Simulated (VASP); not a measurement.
# W (Im-3m) in VASP: notebook

The runs below take W through single point, relaxation of cell and atoms, with PBE.

Everything below comes from runs of VASP 6.6.1. Logs are shortened: lines on timing, memory, paths and dates and some standing lists are left out, and cuts for length are marked.

## 1. The cell of the first run

The structure is cubic, space group Im-3m (No. 229). Conventional cell: a = 3.177 Å, b = 3.177 Å, c = 3.177 Å, α = 90.00°, β = 90.00°, γ = 90.00°. Within 3.6 Å of W (site symmetry m-3m) lie 14 W at 2.75 to 3.18 Å.

## 2. Single point, PBE

Contents of INCAR:

```
SYSTEM = W
PREC = Accurate
ENCUT = 500
EDIFF = 1E-6
ISMEAR = 1
SIGMA = 0.1
LREAL = .FALSE.
LASPH = .TRUE.
NELM = 120
ALGO = Normal
ISIF = 2
LWAVE = .FALSE.
LCHARG = .TRUE.
GGA = PE
LELF = .TRUE.
LVHAR = .TRUE.
NBANDS = 13
GGA_COMPAT = .FALSE.
```

Contents of KPOINTS:

```
regular mesh
0
G
  15 15 15
  0 0 0
```

Contents of POSCAR:

```
W
1.0
   -1.5887445567      1.5887445567      1.5887445567
    1.5887445567     -1.5887445567      1.5887445567
    1.5887445567      1.5887445567     -1.5887445567
W
1
Direct
    0.0000000000      0.0000000000      0.0000000000
```

Potentials or basis: VASP PAW PBE potentials, release 64 (W_sv).

Started as:

```sh
$ cat potpaw_PBE.64/W_sv/POTCAR > POTCAR
$ mpirun -np 1 vasp_std > vasp.out
```

OUTCAR:

```text
SYSTEM = W
   PREC = Accurate
   ENCUT = 500
   EDIFF = 1E-6
   ISMEAR = 1
   LREAL = .FALSE.
   LASPH = .TRUE.
   NELM = 120
   ISIF = 2
   GGA = PE

 ion  position               nearest neighbor table
   1  0.000  0.000  0.000-

  LATTYP: Found a body centered cubic cell.
 ALAT       =     3.1774891134

  Lattice vectors:

 A1 = (  -1.5887445567,   1.5887445567,   1.5887445567)
 A2 = (   1.5887445567,  -1.5887445567,   1.5887445567)
 A3 = (   1.5887445567,   1.5887445567,  -1.5887445567)

Analysis of symmetry for initial positions (statically):
=====================================================================
 Subroutine PRICEL returns:
 Original cell was already a primitive cell.

 Routine SETGRP: Setting up the symmetry group for a
 body centered cubic supercell.

 Subroutine GETGRP returns: Found 48 space group operations
 (whereof 48 operations were pure point group operations)
 out of a pool of 48 trial point group operations.

The static configuration has the point symmetry O_h .

Analysis of symmetry for dynamics (positions and initial velocities):
=====================================================================
 Subroutine PRICEL returns:
 Original cell was already a primitive cell.

 Routine SETGRP: Setting up the symmetry group for a
 body centered cubic supercell.

 Subroutine GETGRP returns: Found 48 space group operations
 (whereof 48 operations were pure point group operations)
 out of a pool of 48 trial point group operations.

The dynamic configuration has the point symmetry O_h .

 Subroutine INISYM returns: Found 48 space group operations
 (whereof 48 operations are pure point group operations),
 and found     1 'primitive' translations

----------------------------------------------------------------------------------------

                                     Primitive cell

  volume of cell :      16.0407

  direct lattice vectors                    reciprocal lattice vectors
    -1.588744557  1.588744557  1.588744557     0.000000000  0.314713903  0.314713903
     1.588744557 -1.588744557  1.588744557     0.314713903  0.000000000  0.314713903
     1.588744557  1.588744557 -1.588744557     0.314713903  0.314713903  0.000000000

  length of vectors
     2.751786292  2.751786292  2.751786292     0.445072670  0.445072670  0.445072670

  position of ions in fractional coordinates (direct lattice)
     0.000000000  0.000000000  0.000000000

  ion indices of the primitive-cell ions
   primitive index   ion index
                 1           1

----------------------------------------------------------------------------------------

 KPOINTS: regular mesh

Automatic generation of k-mesh.
 Grid dimensions read from file:
 generate k-points for:   15   15   15

 Generating k-lattice:

  Cartesian coordinates                     Fractional coordinates (reciprocal lattice)
     0.000000000  0.020980927  0.020980927     0.066666667  0.000000000  0.000000000
     0.020980927  0.000000000  0.020980927     0.000000000  0.066666667  0.000000000
     0.020980927  0.020980927  0.000000000     0.000000000  0.000000000  0.066666667

  Length of vectors
     0.029671511  0.029671511  0.029671511

  Shift w.r.t. Gamma in fractional coordinates (k-lattice)
     0.000000000  0.000000000  0.000000000

 Subroutine IBZKPT returns following result:
 ===========================================

 Found    120 irreducible k-points:

 Following reciprocal coordinates:
            Coordinates               Weight
  0.000000  0.000000  0.000000      1.000000
  0.066667  0.000000  0.000000     12.000000
  0.133333  0.000000  0.000000     12.000000
  0.200000  0.000000  0.000000     12.000000
  0.266667  0.000000  0.000000     12.000000
  0.333333  0.000000  0.000000     12.000000
[... 16 lines left out ...]
  0.333333  0.200000 -0.000000     48.000000
  0.400000  0.200000  0.000000     24.000000
 [... further k-points ...]
   k-points           NKPTS =    120   k-points in BZ     NKDIM =    120   number of bands    NBANDS=     13
   number of dos      NEDOS =    301   number of ions     NIONS =      1
   total plane-waves  NPLWV =   8000
   dimension x,y,z NGX =    20 NGY =   20 NGZ =   20
   dimension x,y,z NGXF=    40 NGYF=   40 NGZF=   40
   ions per type =               1
   NGX,Y,Z   is equivalent  to a cutoff of  12.08, 12.08, 12.08 a.u.
   NGXF,Y,Z  is equivalent  to a cutoff of  24.17, 24.17, 24.17 a.u.
 SYSTEM =  W
   PREC   = accura    normal or accurate (medium, high low for compatibility)
   ISTART =      0    job   : 0-new  1-cont  2-samecut
   ICHARG =      2    charge: 1-file 2-atom 10-const
   ISPIN  =      1    spin polarized calculation?
   LNONCOLLINEAR =      F non collinear calculations
   LSORBIT =      F    spin-orbit coupling
   LASPH  =      T    aspherical Exc in radial PAW
   ENCUT  =  500.0 eV  36.75 Ry    6.06 a.u.   5.02  5.02  5.02*2*pi/ulx,y,z
   NELM   =    120;   NELMIN=  2; NELMDL= -5     # of ELM steps
   EDIFF  = 0.1E-05   stopping-criterion for ELM
   LREAL  =      F    real-space projection
   EDIFFG = 0.1E-04   stopping-criterion for IOM
   NSW    =      0    number of steps for IOM
   IBRION =     -1    ionic relax: 0-MD 1-quasi-New 2-CG
   NFREE  =      0    steps in history (QN), initial steepest desc. (CG)
   ISIF   =      2    stress and relaxation
   ISYM   =      2    0-nonsym 1-usesym 2-fastsym
   POTIM  = 0.5000    time-step for ionic-motion
   TEBEG  =    0.0;   TEEND  =   0.0 temperature during run
   PSTRESS=    0.0 pullay stress
   NELECT =      14.0000    total number of electrons
   NUPDOWN=      -1.0000    fix difference up-down
   EMIN   =  10.00;   EMAX   =-10.00  energy-range for DOS
   EFERMI =   0.00;   METHOD = LEGACY
   ISMEAR =     1;   SIGMA  =   0.10  broadening in eV -4-tet -1-fermi 0-gaus
   EFERMI_NEDOS =   21; number of points for ismear=-14 and -15
   IALGO  =     38    algorithm
   IMIX   =      4    mixing-type and parameters
     AMIX     =   0.40;   BMIX     =  1.00
     AMIX_MAG =   1.60;   BMIX_MAG =  1.00
  volume/ion in A,a.u.               =      16.04       108.25
  Fermi-wavevector in a.u.,A,eV,Ry     =   1.564504  2.956484 33.302624  2.447674
  Thomas-Fermi vector in A             =   2.667118
   LORBIT       =      0    0 simple, 1 ext, 2 COOP (PROOUT), +10 PAW based schemes
   GGA     = PE    functional components
   LHFCALC =     F    Hartree Fock is set to
   AEXX    =    0.0000 exact exchange contribution
   IVDW    =     0    specifies the selected vdW correction
   LEPSILON=     F    determine dielectric tensor
   LRPA    =     F    only Hartree local field effects (RPA)
 non-spin polarized calculation
 Methfessel and Paxton  Order N= 1 SIGMA  =   0.10
  energy-cutoff  :      500.00
  volume of cell :       16.04
 maximum number of plane-waves:       420
   NGX =  9   NGY =  9   NGZ =  9

 number of electron      14.0000002 magnetization

 Free energy of the ion-electron system (eV)
  ---------------------------------------------------
  ext. energy  EPLUGINS =         0.00000000
  ---------------------------------------------------
  free energy    TOTEN  =       -12.95278814 eV

  energy without entropy =      -12.95325135  energy(sigma->0) =      -12.95294254

 E-fermi :  11.2362     XC(G=0): -13.5751

 val. band max:       11.2076929834   @ k =  -0.3333   0.4000   0.2667
 cond. band min:      11.3635064997   @ k =  -0.2667   0.2667   0.1333
 fundamental gap:      0.1558135163
 Fermi energy:        11.2362353980

 k-point     1 :       0.0000    0.0000    0.0000
  band No.  band energies     occupation
      1     -62.9355      2.00000
      2     -26.5137      2.00000
      3     -26.5137      2.00000
      4     -26.5137      2.00000
      5       1.7016      2.00000
      6      10.0599      2.00000
      7      10.0599      2.00000
      8      10.0599      2.00000
      9      13.5027      0.00000
     10      13.5027      0.00000
     11      25.7634      0.00000
     12      25.7634      0.00000
     13      25.7634      0.00000

 k-point     2 :       0.0667    0.0000    0.0000
  band No.  band energies     occupation
      1     -62.9301      2.00000
      2     -26.5715      2.00000
      3     -26.5318      2.00000
      4     -26.5140      2.00000
      5       1.9135      2.00000
      6       9.9314      2.00000
      7      10.0296      2.00000
      8      10.2642      2.00000
      9      13.3010      0.00000
     10      13.5042      0.00000
     11      25.9426      0.00000
     12      26.1243      0.00000
     13      26.2761      0.00000

 k-point     3 :       0.1333    0.0000    0.0000
  band No.  band energies     occupation
      1     -62.9147      2.00000
      2     -26.7324      2.00000
      3     -26.5825      2.00000
      4     -26.5147      2.00000
      5       2.5153      2.00000
      6       9.5883      2.00000
      7       9.8886      2.00000
      8      10.8678      2.00000
      9      12.9320     -0.00000
     10      13.5231      0.00000
     11      26.3424      0.00000
     12      27.1610      0.00000
     13      27.4768      0.00000
[... 305 lines left out ...]
 k-point    23 :       0.3333    0.2000   -0.0000
  band No.  band energies     occupation
      1     -62.8029      2.00000
      2     -27.5837      2.00000
      3     -27.0592      2.00000
      4     -26.6379      2.00000
      5       6.2673      2.00000
      6       8.0354      2.00000
      7       9.6171      2.00000
      8      13.2152     -0.00000
      9      14.4850      0.00000
     10      18.7765      0.00000
     11      21.2481      0.00000
     12      24.8405      0.00000
     13      27.3637      0.00000

 k-point    24 :       0.4000    0.2000    0.0000
  band No.  band energies     occupation
      1     -62.7984      2.00000
      2     -27.6034      2.00000
      3     -27.0932      2.00000
      4     -26.6404      2.00000
      5       6.2557      2.00000
      6       8.0158      2.00000
      7       9.8918      2.00000
      8      13.2586      0.00000
      9      14.6749      0.00000
     10      19.5101      0.00000
     11      20.4668      0.00000
     12      24.3254      0.00000
     13      27.2381      0.00000

 [... further k-points ...]

------------------------ aborting loop because EDIFF is reached ----------------------------------------

  FORCE on cell =-STRESS in cart. coord.  units (eV):
  Direction    XX          YY          ZZ          XY          YZ          ZX
  --------------------------------------------------------------------------------------
  -------------------------------------------------------------------------------------
  Total        0.2484289      0.2484289      0.2484289     -0.0000000     -0.0000000     -0.0000000
  in kB       24.8136365     24.8136365     24.8136365     -0.0000000     -0.0000000     -0.0000000
  external PRESSURE =      24.8136365 kB  Pullay stress =       0.0000000 kB

 VOLUME and BASIS-vectors are now :
 -----------------------------------------------------------------------------
  energy-cutoff  :      500.00
  volume of cell :       16.04
      direct lattice vectors                 reciprocal lattice vectors
    -1.588744557  1.588744557  1.588744557     0.000000000  0.314713903  0.314713903
     1.588744557 -1.588744557  1.588744557     0.314713903  0.000000000  0.314713903
     1.588744557  1.588744557 -1.588744557     0.314713903  0.314713903  0.000000000

 POSITION                                       TOTAL-FORCE (eV/Angst)
 -----------------------------------------------------------------------------------
      0.00000      0.00000      0.00000         0.000000      0.000000     -0.000000
 -----------------------------------------------------------------------------------
    total drift:                                0.000000     -0.000000     -0.000000

  FREE ENERGIE OF THE ION-ELECTRON SYSTEM (eV)
  ---------------------------------------------------
  free  energy   TOTEN  =       -12.9527881404 eV

  energy  without entropy=      -12.9532513517  energy(sigma->0) =      -12.95294254
```

It took 15 s on 1 thread of AMD EPYC (Zen 3), shared host; peak memory 0.11 GiB.

Results:

| Item | Value |
| --- | --- |
| Free energy | -12.9528 eV |
| Pressure | 2.5 GPa |
| Band gap on the k mesh | zero (bands 7 and 8 overlap by 5.78 eV) |

Levels at points of the mesh, in eV from the Fermi level:
```
           k point  band 3  band 4  band 5  band 6  band 7  band 8  band 9  band 10  band 11  band 12
(0.00, 0.00, 0.00)  -37.75  -37.75   -9.53   -1.18   -1.18   -1.18    2.27     2.27    14.53    14.53
```

Caveat: spin-orbit coupling is left out, which moves the levels of the heavy elements.

## 3. Relaxation of cell and atoms, PBE, target pressure 2 GPa, at which the enthalpy is minimised

This run uses another cell than the first one, of 15.85 Å³/atom.

Contents of INCAR:

```
SYSTEM = W
ALGO = Normal
EDIFF = 1E-7
EDIFFG = -0.01
ENCUT = 500
GGA = PE
GGA_COMPAT = .False.
IBRION = 2
ISIF = 3
ISMEAR = 1
LASPH = .True.
LCHARG = .False.
LREAL = .False.
LWAVE = .False.
NELM = 120
NELMIN = 4
NSW = 80
PREC = Accurate
PSTRESS = 20.0
SIGMA = 0.1
```

Contents of KPOINTS:

```
k-points
0
Gamma
  15 15 15
  0 0 0
```

Contents of POSCAR:

```
W
1.0
   -1.5823450000      1.5823450000      1.5823450000
    1.5823450000     -1.5823450000      1.5823450000
    1.5823450000      1.5823450000     -1.5823450000
W
1
Direct
    0.0000000000      0.0000000000      0.0000000000
```

Potentials or basis: VASP PAW PBE potentials, release 64 (W_sv).

Started as:

```sh
$ cat potpaw_PBE.64/W_sv/POTCAR > POTCAR
$ mpirun -np 1 vasp_std > vasp.out
```

It took 34 s on 1 thread of Intel Xeon 8481C, shared host; peak memory 0.14 GiB.

It converged, with:

```yaml
Free_energy: -12.9531 eV
Relaxed_volume: 16.07 Å³/atom
Relaxed_cell: a = 2.753 Å, b = 2.753 Å, c = 2.753 Å, α = 109.47°, β = 109.47°, γ = 109.47°
Space_group_after_relaxing_to_0.1_Å: Im-3m (No. 229)
Energy_change_on_relaxing_the_run_minimises_the_enthalpy: -5.7 meV/atom
Ionic_steps: 3
Pressure_after_relaxing: 1.9 GPa
Band_gap_on_the_k_mesh: zero (bands 7 and 8 overlap by 5.77 eV)
```

The path:
```
step  energy change (eV)  largest force (eV/Å)  pressure (GPa)  volume (Å³)
   1              0.0000                0.0000            6.46        15.85
   2              0.0218                0.0000          -12.15        16.88
   3             -0.0057                0.0000            1.92        16.07
```

Final structure:
```
W
1.0
    -1.58969    1.58969    1.58969
     1.58969   -1.58969    1.58969
     1.58969    1.58969   -1.58969
W
1
Direct
  0.00000 0.00000 0.00000
```

Levels at points of the mesh, in eV from the Fermi level:
| k point | band 3 | band 4 | band 5 | band 6 | band 7 | band 8 | band 9 | band 10 | band 11 |
| --- | --- | --- | --- | --- | --- | --- | --- | --- | --- |
| (0.00, 0.00, 0.00) | -37.76 | -37.76 | -9.53 | -1.17 | -1.17 | -1.17 | 2.26 | 2.26 | 14.52 |

Caveat: the cell is relaxed towards a set pressure, so the run minimises the enthalpy, not the energy; spin-orbit coupling is left out, which moves the levels of the heavy elements.

The gap in the log of VASP goes by the Fermi energy; the results here count the filled bands.